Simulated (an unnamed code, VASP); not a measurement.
# MnSi in VASP and in the unnamed code

```
Mn Si
1.0
     4.51819    0.00000    0.00000
     0.00000    4.51819    0.00000
     0.00000    0.00000    4.51819
Mn Si
4 4
Direct
  0.13637 0.13637 0.13637
  0.36363 0.86363 0.63637
  0.63637 0.36363 0.86363
  0.86363 0.63637 0.36363
  0.84516 0.84516 0.84516
  0.65484 0.15484 0.34516
  0.34516 0.65484 0.15484
  0.15484 0.34516 0.65484
```

Alike in both runs: task electric field gradients; functional PBE; k mesh 8 × 8 × 8; occupations gaussian, width 0.05 eV; collinear spin.

|  | VASP | unnamed code |
| --- | --- | --- |
| version | VASP 6.6.1 | unnamed code |
| potentials or method | VASP PAW PBE potentials, release 64 (Mn_pv, Si) | scalar-relativistic, plane waves, PAW |
| plane-wave cutoff (eV) | 400 | 420 |
| valence electrons in the cell | 68 | 76 |

```tsv
	VASP	unnamed code	unnamed code less VASP
gap on the k mesh at the Fermi level (eV)	none	none	-
pressure (GPa)	-0.8	0.0	+0.83
rms of the force components (eV/Å)	0.006	0.001	-0.0057
net moment per atom (μB)	0.50	0.50	0.000
size of the moment on the site where the two differ most (μB)	1.05	1.00	-0.052
size of Vzz on the site where it differs most (V/Å²)	1.9	3.7	+1.76
```

Site moments also hang on the region over which each program counts them. Atom by atom the forces differ by 0.006 eV/Å (rms over components). A gap of «none» marks a metal or a gap that the smearing closes. VASP's potentials hold 68 valence electrons a cell and the unnamed code's 76, so a difference there can come from the potentials and not from the codes. The unnamed code's warnings: stability check not made.

Cost of the runs:

- unnamed code: 20 s of wall time on 2 threads of an Arm Neoverse V2, started by `dft run input.yaml --threads 2 --pin off --max-ram 5120MiB --backend cpu --events-out ev --progress --plain --runs-dir out`.

Each run was timed once on a shared host, so it is rough. A time includes anything else that the run computed. The unnamed code was a development build.
